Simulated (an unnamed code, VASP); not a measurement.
## Two plane-wave programs on EuS

```
CELL_PARAMETERS angstrom
4.21223 0.00000 0.00000
2.10612 3.64790 0.00000
2.10612 1.21597 3.43928
ATOMIC_POSITIONS crystal
Eu 0.00000 0.00000 0.00000
S 0.50000 0.50000 0.50000
```

Alike in both runs: task relaxation of cell and atoms; functional r2SCAN; dispersion D4; k mesh 6 × 6 × 6; collinear spin.

|  | VASP | unnamed code |
| --- | --- | --- |
| version | VASP 6.6.1 | unnamed code |
| potentials or method | VASP PAW PBE potentials, release 64 (Eu, S), cutoff 800 eV | plane waves, PAW |
| occupations | fermi-dirac, width 0.1 eV | fermi-dirac |
| valence electrons in the cell | 23 | 23 |

The unnamed code gave:

```
net moment per atom (μB)                                                      : 3.48
size of the moment on the site where the two differ most (μB)                 : 6.77
relaxed volume (Å³/atom)                                                      : 24.98
relaxed length of the cell vector where the two differ most in proportion (Å) : 4.134
```

Q: What did VASP give for the same quantities?

A: net moment per atom (μB): 3.48; size of the moment on the site where the two differ most (μB): 6.50; relaxed volume (Å³/atom): 24.80; relaxed length of the cell vector where the two differ most in proportion (Å): 4.124.

VASP's potentials were made for PBE, not for r2SCAN. Site moments also hang on the region over which each program counts them.

Neither program's run includes spin-orbit coupling.
